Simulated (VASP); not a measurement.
**MgS: single point with HSE06**

Crystal: MgS.

```
Mg S
1.0
     4.02863    0.00000    0.00000
    -2.01431    3.48889    0.00000
     0.00000    0.00000    6.45439
Mg S
2 2
Direct
  0.33333 0.66667 0.99713
  0.66667 0.33333 0.49713
  0.33333 0.66667 0.37787
  0.66667 0.33333 0.87787
```

| Quantity | Value |
| --- | --- |
| Program | VASP 6.6.1 |
| Task | single point |
| Functional | HSE06 |
| Potentials or basis | VASP PAW PBE potentials, release 64 (Mg, S) |
| Cutoff | 520 eV |
| k mesh | 6 × 6 × 4 |
| Occupations | gaussian, width 0.01 eV |
| Spin | no spin polarisation |

```
Pressure               : -0.2 GPa
Band gap on the k mesh : 4.52 eV
```

Levels at points of the mesh, in eV from the valence-band top:
| k point | band 5 | band 6 | band 7 | band 8 | band 9 | band 10 | band 11 | band 12 |
| --- | --- | --- | --- | --- | --- | --- | --- | --- |
| (0.00, 0.00, 0.00) | -0.57 | -0.12 | -0.12 | 0.00 | 4.52 | 5.83 | 8.73 | 8.73 |
| (0.50, 0.00, 0.00) | -2.02 | -1.31 | -0.98 | -0.47 | 5.81 | 6.26 | 6.95 | 8.70 |
| (0.00, 0.00, 0.50) | -0.35 | -0.35 | -0.35 | -0.35 | 6.05 | 6.05 | 8.83 | 8.83 |
| (0.50, 0.00, 0.50) | -0.93 | -0.93 | -0.86 | -0.86 | 5.70 | 5.70 | 7.45 | 7.45 |

It took 47 min on 1 thread of Oxide Virtual Turin-like Processor (shared host), peak memory 0.32 GiB.

Caveat: the structure was generated, so it needn't be the stable form of MgS; the PAW data sets were made with another functional, which shifts forces and pressure a little.
